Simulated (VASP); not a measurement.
A run of VASP 6.6.1 is set up as follows.

The input POSCAR:

```
ZnAs2C
1.0
    3.5922618382      0.0000000000      0.0000000000
   -1.7961309191      3.1109900089      0.0000000000
    0.0000000000      0.0000000000      6.1809852924
Zn C As
1 1 2
Direct
    0.3333333333      0.6666666667      0.0066982408
    0.6666666667      0.3333333333      0.5142215092
    0.3333333333      0.6666666667      0.3980888488
    0.6666666667      0.3333333333      0.8309914013
```

The input INCAR.step1:

```
ALGO     = Normal         # electronic algorithm
EDIFF    = 1E-5           # SCF threshold, eV
ENCUT    = 520            # plane-wave cutoff, eV
GGA      = PE             # functional
GGA_COMPAT= F            
ISIF     = 2              # what is computed and relaxed
ISMEAR   = -1             # smearing method
LASPH    = T              # aspherical terms in the spheres
LCHARG   = F              # write CHGCAR
LREAL    = F              # projectors in reciprocal space
LWAVE    = T              # write WAVECAR
NBANDS   = 21             # bands
NELM     = 120            # most SCF steps
PREC     = Accurate       # precision mode
SIGMA    = 0.02           # smearing width, eV
```

Contents of INCAR.step2:

```
AEXX     = 0.4            # exact-exchange fraction
ALGO     = Normal         # electronic algorithm
EDIFF    = 1E-6           # SCF threshold, eV
ENCUT    = 520            # plane-wave cutoff, eV
GGA      = PE             # functional
GGA_COMPAT= F            
ISIF     = 2              # what is computed and relaxed
ISMEAR   = -1             # smearing method
ISTART   = 1            
LASPH    = T              # aspherical terms in the spheres
LCHARG   = F              # write CHGCAR
LHFCALC  = T              # exact exchange
LREAL    = F              # projectors in reciprocal space
LWAVE    = F              # write WAVECAR
NBANDS   = 21             # bands
NELM     = 120            # most SCF steps
PREC     = Accurate       # precision mode
PRECFOCK = Normal       
SIGMA    = 0.02           # smearing width, eV
```

KPOINTS

```
k-points
0
Gamma
  6 6 2
```

Potentials or basis: VASP PAW PBE potentials, release 64 (Zn, C, As).

The run is started by

```console
$ cat potpaw_PBE.64/Zn/POTCAR potpaw_PBE.64/C/POTCAR potpaw_PBE.64/As/POTCAR > POTCAR
$ cp INCAR.step1 INCAR
$ mpirun -np 1 vasp_std > vasp.out
$ cp INCAR.step2 INCAR
$ mpirun -np 1 vasp_std > vasp.out
```

(1) Predict the band gap on the k mesh.

(2) What does it give for the pressure?

(3) Predict the largest force.

Answers

(1) zero (bands 13 and 14 overlap by 2.65 eV).

(2) -2.8 GPa.

(3) 0.305 eV/Å.

Caveat: the k points lie up to 0.51 Å⁻¹ apart, too coarse for converged energies and pressures of a metal; the PAW data sets were made with another functional, which shifts forces and pressure a little.

Run time: the VASP run behind this (4 atoms in its input) took 47 min on one MPI rank of Intel Xeon Platinum 8488C (Sapphire Rapids). The host was shared, so the time is rough.
